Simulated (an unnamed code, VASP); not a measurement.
Two plane-wave programs on Li2O

```
CELL_PARAMETERS angstrom
2.61216 0.00000 0.00000
0.00000 2.61216 0.00000
0.00000 0.00000 5.32350
ATOMIC_POSITIONS crystal
Li 0.00000 0.00000 0.32601
Li 0.00000 0.00000 0.67399
O 0.50000 0.50000 0.50000
```

Alike in both runs: functional PBE; k mesh 6 × 6 × 3; occupations gaussian, width 0.15 eV; no spin polarisation.

The unnamed code relaxed the structure, and its values are those at the end. VASP's run is a single point on that final structure, the one shown.

```csv
,VASP,unnamed code
version,VASP 6.6.1,unnamed code
potentials or method,"VASP PAW PBE potentials, release 64 (Li_sv, O), cutoff 750 eV","scalar-relativistic, plane waves, PAW"
valence electrons in the cell,12,12
```

|  | VASP | unnamed code | unnamed code less VASP |
| --- | --- | --- | --- |
| gap on the k mesh at the Fermi level (eV) | none | none | - |
| pressure (GPa) | 0.0 | 0.2 | +0.25 |
| rms of the force components (eV/Å) | 0.000 | 0.004 | +0.0036 |

A gap of «none» marks a metal or a gap that the smearing closes. With one functional, cell and mesh, what is left measures potentials, basis and numerics.

The k mesh is coarse, so the values compare programs but aren't converged.

Time and hardware:

- unnamed code: 3.9 s of wall time on 1 thread of an Arm Neoverse V2, started by `dft run input.yaml --threads 1 --pin off --max-ram 2560MiB --backend cpu --events-out ev --progress --plain --runs-dir out`.

Each run was timed once on a host shared with other jobs, which can slow it. The unnamed code's time covers its whole relaxation, of 7 steps. The unnamed code was a development build. These times show the scale of the cost.
